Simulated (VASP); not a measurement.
Write the native input for VASP 6.6.1 that does the following.

- Task: single point
- Functional: PBE
- Potentials or basis: VASP PAW PBE potentials, release 64 (Al, B, N)
- Cutoff: 520 eV
- k mesh: 6 × 6 × 4
- Occupations: gaussian, width 0.1 eV
- Spin: no spin polarisation
- Dipole correction: no
- Further INCAR settings: ALGO = Normal; EDIFF = 1e-06; NBANDS = 36

The structure of AlB2N3 lies in POSCAR:

```
AlB2N3
1.0
    3.9269452200     -2.2672228800      0.0000000000
    3.9269452200      2.2672228800      0.0000000000
    0.0000000000      0.0000000000      6.9537036400
Al B N
2 4 6
Direct
    0.8333333300      0.1666666700      0.7500000000
    0.1666666700      0.8333333300      0.2500000000
    0.1666666700      0.5000000000      0.7500000000
    0.5000000000      0.8333333300      0.7500000000
    0.5000000000      0.1666666700      0.2500000000
    0.8333333300      0.5000000000      0.2500000000
    0.1666666700      0.5000000000      0.2500000000
    0.8333333300      0.1666666700      0.2500000000
    0.5000000000      0.8333333300      0.2500000000
    0.5000000000      0.1666666700      0.7500000000
    0.1666666700      0.8333333300      0.7500000000
    0.8333333300      0.5000000000      0.7500000000
```

One way to write it, as run:

INCAR

```
SYSTEM = AlB2N3
PREC = Accurate
ENCUT = 520
EDIFF = 1E-6
ISMEAR = 0
SIGMA = 0.1
LREAL = .False.
LASPH = .True.
NELM = 100
ALGO = Normal
ISIF = 2
LWAVE = .False.
LCHARG = .True.
GGA = PE
LELF = .True.
LVHAR = .True.
NBANDS = 36
```

KPOINTS

```
regular mesh
0
Gamma
  6 6 4
  0 0 0
```

Potentials or basis: VASP PAW PBE potentials, release 64 (Al, B, N).

Run with:

```bash
$ cat potpaw_PBE.64/Al/POTCAR potpaw_PBE.64/B/POTCAR potpaw_PBE.64/N/POTCAR > POTCAR
$ mpirun -np 1 vasp_std > vasp.out
```

It gave:

```
Pressure               : 42.3 GPa
Largest force          : 14.868 eV/Å
Band gap on the k mesh : 4.15 eV (least direct gap 4.21 eV)
```

Caveat: the stress differs along the axes, from 1 to 63 GPa; forces of over 1 eV/Å act on the atoms, so gaps and moduli don't describe the material at rest.

Run time: 100 s on 1 thread of Intel(R) Xeon(R) 6975P-C (Granite Rapids), on a shared host, peak memory 0.33 GiB.
